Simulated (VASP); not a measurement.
# GaP (F-43m) in VASP: single point with PBE

Aim: the single point of GaP with PBE.

All numbers are computed with VASP 6.6.1; they aren't measurements. Logs are shortened: lines on timing, memory, paths and dates and some standing lists are left out, and cuts for length are marked.

### Step 1. The cell of the first run

The structure is cubic, space group F-43m (No. 216). Conventional cell: a = 5.451 Å, b = 5.451 Å, c = 5.451 Å, α = 90.00°, β = 90.00°, γ = 90.00°. Within 3.1 Å of Ga (site symmetry -43m) lie 4 P at 2.36 Å. Within 3.1 Å of P (site symmetry -43m) lie 4 Ga at 2.36 Å.

### Step 2. Single point, PBE

INCAR reads:

```
PREC     = Accurate       # precision mode
ENCUT    = 500            # plane-wave cutoff, eV
EDIFF    = 1E-6           # SCF threshold, eV
ISMEAR   = 0              # smearing method
SIGMA    = 0.01           # smearing width, eV
LREAL    = F              # projectors in reciprocal space
LASPH    = T              # aspherical terms in the spheres
NELM     = 120            # most SCF steps
ALGO     = Normal         # electronic algorithm
ISIF     = 2              # what is computed and relaxed
LWAVE    = F              # write WAVECAR
LCHARG   = F              # write CHGCAR
GGA      = PE             # functional
NBANDS   = 16             # bands
GGA_COMPAT= F
```

KPOINTS reads:

```
Automatic mesh
0
Gamma
  8 8 8
```

POSCAR reads:

```
GaP
1.0
    0.0000000000      2.7252500000      2.7252500000
    2.7252500000      0.0000000000      2.7252500000
    2.7252500000      2.7252500000      0.0000000000
Ga P
1 1
Direct
    0.0000000000      0.0000000000      0.0000000000
    0.2500000000      0.2500000000      0.2500000000
```

Potentials or basis: VASP PAW PBE potentials, release 64 (Ga_d, P).

Launch:

```console
cat potpaw_PBE.64/Ga_d/POTCAR potpaw_PBE.64/P/POTCAR > POTCAR
mpirun -np 1 vasp_std > vasp.out
```

OUTCAR:

```text
PREC = Accurate
   ENCUT = 500
   EDIFF = 1E-6
   ISMEAR = 0
   LREAL = F
   LASPH = T
   NELM = 120
   ISIF = 2
   GGA = PE

 ion  position               nearest neighbor table
   1  0.000  0.000  0.000-   2 2.36   2 2.36   2 2.36   2 2.36
   2  0.250  0.250  0.250-   1 2.36   1 2.36   1 2.36   1 2.36

  LATTYP: Found a face centered cubic cell.
 ALAT       =     5.4505000000

  Lattice vectors:

 A1 = (   0.0000000000,   2.7252500000,   2.7252500000)
 A2 = (   2.7252500000,   0.0000000000,   2.7252500000)
 A3 = (   2.7252500000,   2.7252500000,   0.0000000000)

Analysis of symmetry for initial positions (statically):
=====================================================================
 Subroutine PRICEL returns:
 Original cell was already a primitive cell.

 Routine SETGRP: Setting up the symmetry group for a
 face centered cubic supercell.

 Subroutine GETGRP returns: Found 24 space group operations
 (whereof 24 operations were pure point group operations)
 out of a pool of 48 trial point group operations.

The static configuration has the point symmetry T_d .

Analysis of symmetry for dynamics (positions and initial velocities):
=====================================================================
 Subroutine PRICEL returns:
 Original cell was already a primitive cell.

 Routine SETGRP: Setting up the symmetry group for a
 face centered cubic supercell.

 Subroutine GETGRP returns: Found 24 space group operations
 (whereof 24 operations were pure point group operations)
 out of a pool of 48 trial point group operations.

The dynamic configuration has the point symmetry T_d .

 Subroutine INISYM returns: Found 24 space group operations
 (whereof 24 operations are pure point group operations),
 and found     1 'primitive' translations

----------------------------------------------------------------------------------------

                                     Primitive cell

  volume of cell :      40.4808

  direct lattice vectors                    reciprocal lattice vectors
     0.000000000  2.725250000  2.725250000    -0.183469406  0.183469406  0.183469406
     2.725250000  0.000000000  2.725250000     0.183469406 -0.183469406  0.183469406
     2.725250000  2.725250000  0.000000000     0.183469406  0.183469406 -0.183469406

  length of vectors
     3.854085511  3.854085511  3.854085511     0.317778334  0.317778334  0.317778334

  position of ions in fractional coordinates (direct lattice)
     0.000000000  0.000000000  0.000000000
     0.250000000  0.250000000  0.250000000

  ion indices of the primitive-cell ions
   primitive index   ion index
                 1           1
                 2           2

----------------------------------------------------------------------------------------

 KPOINTS: Automatic mesh

Automatic generation of k-mesh.
 Grid dimensions read from file:
 generate k-points for:    8    8    8

 Generating k-lattice:

  Cartesian coordinates                     Fractional coordinates (reciprocal lattice)
    -0.022933676  0.022933676  0.022933676     0.125000000  0.000000000  0.000000000
     0.022933676 -0.022933676  0.022933676     0.000000000  0.125000000  0.000000000
     0.022933676  0.022933676 -0.022933676     0.000000000  0.000000000  0.125000000

  Length of vectors
     0.039722292  0.039722292  0.039722292

  Shift w.r.t. Gamma in fractional coordinates (k-lattice)
     0.000000000  0.000000000  0.000000000

 Subroutine IBZKPT returns following result:
 ===========================================

 Found     29 irreducible k-points:

 Following reciprocal coordinates:
            Coordinates               Weight
  0.000000  0.000000  0.000000      1.000000
  0.125000  0.000000  0.000000      8.000000
  0.250000  0.000000  0.000000      8.000000
  0.375000  0.000000  0.000000      8.000000
  0.500000  0.000000  0.000000      4.000000
  0.125000  0.125000  0.000000      6.000000
[... 16 lines left out ...]
  0.500000  0.250000  0.125000     48.000000
 -0.375000  0.250000  0.125000     24.000000
 [... further k-points ...]
   k-points           NKPTS =     29   k-points in BZ     NKDIM =     29   number of bands    NBANDS=     16
   number of dos      NEDOS =    301   number of ions     NIONS =      2
   total plane-waves  NPLWV =  21952
   dimension x,y,z NGX =    28 NGY =   28 NGZ =   28
   dimension x,y,z NGXF=    56 NGYF=   56 NGZF=   56
   ions per type =               1   1
   NGX,Y,Z   is equivalent  to a cutoff of  12.08, 12.08, 12.08 a.u.
   NGXF,Y,Z  is equivalent  to a cutoff of  24.16, 24.16, 24.16 a.u.
 SYSTEM =  unknown system
   PREC   = accura    normal or accurate (medium, high low for compatibility)
   ISTART =      0    job   : 0-new  1-cont  2-samecut
   ICHARG =      2    charge: 1-file 2-atom 10-const
   ISPIN  =      1    spin polarized calculation?
   LNONCOLLINEAR =      F non collinear calculations
   LSORBIT =      F    spin-orbit coupling
   LASPH  =      T    aspherical Exc in radial PAW
   ENCUT  =  500.0 eV  36.75 Ry    6.06 a.u.   7.03  7.03  7.03*2*pi/ulx,y,z
   NELM   =    120;   NELMIN=  2; NELMDL= -5     # of ELM steps
   EDIFF  = 0.1E-05   stopping-criterion for ELM
   LREAL  =      F    real-space projection
   EDIFFG = 0.1E-04   stopping-criterion for IOM
   NSW    =      0    number of steps for IOM
   IBRION =     -1    ionic relax: 0-MD 1-quasi-New 2-CG
   NFREE  =      0    steps in history (QN), initial steepest desc. (CG)
   ISIF   =      2    stress and relaxation
   ISYM   =      2    0-nonsym 1-usesym 2-fastsym
   POTIM  = 0.5000    time-step for ionic-motion
   TEBEG  =    0.0;   TEEND  =   0.0 temperature during run
   PSTRESS=    0.0 pullay stress
   NELECT =      18.0000    total number of electrons
   NUPDOWN=      -1.0000    fix difference up-down
   EMIN   =  10.00;   EMAX   =-10.00  energy-range for DOS
   EFERMI =   0.00;   METHOD = LEGACY
   ISMEAR =     0;   SIGMA  =   0.01  broadening in eV -4-tet -1-fermi 0-gaus
   EFERMI_NEDOS =   21; number of points for ismear=-14 and -15
   IALGO  =     38    algorithm
   IMIX   =      4    mixing-type and parameters
     AMIX     =   0.40;   BMIX     =  1.00
     AMIX_MAG =   1.60;   BMIX_MAG =  1.00
  volume/ion in A,a.u.               =      20.24       136.59
  Fermi-wavevector in a.u.,A,eV,Ry     =   1.249538  2.361284 21.243377  1.561344
  Thomas-Fermi vector in A             =   2.383574
   LORBIT       =      0    0 simple, 1 ext, 2 COOP (PROOUT), +10 PAW based schemes
   GGA     = PE    functional components
   LHFCALC =     F    Hartree Fock is set to
   AEXX    =    0.0000 exact exchange contribution
   IVDW    =     0    specifies the selected vdW correction
   LEPSILON=     F    determine dielectric tensor
   LRPA    =     F    only Hartree local field effects (RPA)
 non-spin polarized calculation
 Gauss-broadening in eV      SIGMA  =   0.01
  energy-cutoff  :      500.00
  volume of cell :       40.48
 maximum number of plane-waves:      1056
   NGX = 13   NGY = 13   NGZ = 13

 number of electron      18.0000016 magnetization

 Free energy of the ion-electron system (eV)
  ---------------------------------------------------
  ext. energy  EPLUGINS =         0.00000000
  ---------------------------------------------------
  free energy    TOTEN  =        -9.11601204 eV

  energy without entropy =       -9.11601204  energy(sigma->0) =       -9.11601204

 E-fermi :   4.7749     XC(G=0):  -9.8330

 val. band max:        4.6523093946   @ k =   0.0000   0.0000   0.0000
 cond. band min:       6.2940696044   @ k =   0.3750   0.3750   0.0000
 fundamental gap:      1.6417602098
 Fermi energy:         4.7749259030

 k-point     1 :       0.0000    0.0000    0.0000
  band No.  band energies     occupation
      1      -9.8986      2.00000
      2      -9.8986      2.00000
      3      -9.8986      2.00000
      4      -9.7989      2.00000
      5      -9.7989      2.00000
      6      -7.8395      2.00000
[... 8 lines left out ...]
     15      14.4398      0.00000
     16      14.4398      0.00000

 k-point     2 :       0.1250    0.0000    0.0000
  band No.  band energies     occupation
      1      -9.9123      2.00000
      2      -9.8939      2.00000
      3      -9.8939      2.00000
      4      -9.7989      2.00000
      5      -9.7989      2.00000
      6      -7.6370      2.00000
[... 8 lines left out ...]
     15      13.8172      0.00000
     16      14.3544      0.00000

 k-point     3 :       0.2500    0.0000    0.0000
  band No.  band energies     occupation
      1      -9.9424      2.00000
      2      -9.8839      2.00000
      3      -9.8839      2.00000
      4      -9.7976      2.00000
      5      -9.7976      2.00000
      6      -7.0635      2.00000
[... 8 lines left out ...]
     15      13.6346      0.00000
     16      14.5812      0.00000

 k-point     4 :       0.3750    0.0000    0.0000
  band No.  band energies     occupation
      1      -9.9696      2.00000
      2      -9.8762      2.00000
      3      -9.8762      2.00000
      4      -9.7939      2.00000
      5      -9.7939      2.00000
      6      -6.2637      2.00000
[... 8 lines left out ...]
     15      14.8317      0.00000
     16      14.8317      0.00000
[... 324 lines left out ...]
 k-point    22 :       0.3750    0.2500    0.1250
  band No.  band energies     occupation
      1      -9.9656      2.00000
      2      -9.8719      2.00000
      3      -9.8680      2.00000
      4      -9.8096      2.00000
      5      -9.7898      2.00000
      6      -6.5757      2.00000
[... 8 lines left out ...]
     15      15.7740      0.00000
     16      17.0757      0.00000

 k-point    23 :       0.5000    0.2500    0.1250
  band No.  band energies     occupation
      1      -9.9810      2.00000
      2      -9.8682      2.00000
      3      -9.8588      2.00000
      4      -9.8075      2.00000
      5      -9.7899      2.00000
      6      -5.8223      2.00000
[... 8 lines left out ...]
     15      16.1966      0.00000
     16      17.4870      0.00000

 k-point    24 :      -0.3750    0.2500    0.1250
  band No.  band energies     occupation
      1      -9.9867      2.00000
      2      -9.8677      2.00000
      3      -9.8556      2.00000
      4      -9.8040      2.00000
      5      -9.7916      2.00000
      6      -5.3676      2.00000
[... 8 lines left out ...]
     15      16.6573      0.00000
     16      17.1621      0.00000

 [... further k-points ...]

------------------------ aborting loop because EDIFF is reached ----------------------------------------

  FORCE on cell =-STRESS in cart. coord.  units (eV):
  Direction    XX          YY          ZZ          XY          YZ          ZX
  --------------------------------------------------------------------------------------
  -------------------------------------------------------------------------------------
  Total        0.6095367      0.6095367      0.6095367     -0.0000000      0.0000000      0.0000000
  in kB       24.1246698     24.1246698     24.1246698     -0.0000000      0.0000000      0.0000000
  external PRESSURE =      24.1246698 kB  Pullay stress =       0.0000000 kB

 VOLUME and BASIS-vectors are now :
 -----------------------------------------------------------------------------
  energy-cutoff  :      500.00
  volume of cell :       40.48
      direct lattice vectors                 reciprocal lattice vectors
     0.000000000  2.725250000  2.725250000    -0.183469406  0.183469406  0.183469406
     2.725250000  0.000000000  2.725250000     0.183469406 -0.183469406  0.183469406
     2.725250000  2.725250000  0.000000000     0.183469406  0.183469406 -0.183469406

 POSITION                                       TOTAL-FORCE (eV/Angst)
 -----------------------------------------------------------------------------------
      0.00000      0.00000      0.00000        -0.000000     -0.000000     -0.000000
      1.36262      1.36262      1.36262         0.000000      0.000000      0.000000
 -----------------------------------------------------------------------------------
    total drift:                                0.000001      0.000001      0.000001

  FREE ENERGIE OF THE ION-ELECTRON SYSTEM (eV)
  ---------------------------------------------------
  free  energy   TOTEN  =        -9.1160120425 eV

  energy  without entropy=       -9.1160120425  energy(sigma->0) =       -9.11601204
```

Wall time 21 s (1 thread of Intel Xeon 8481C, shared host); peak memory 0.16 GiB.

Results:

```yaml
Free_energy: -9.1160 eV
Pressure: 2.4 GPa
Band_gap_on_the_k_mesh: 1.64 eV (least direct gap 1.83 eV)
```
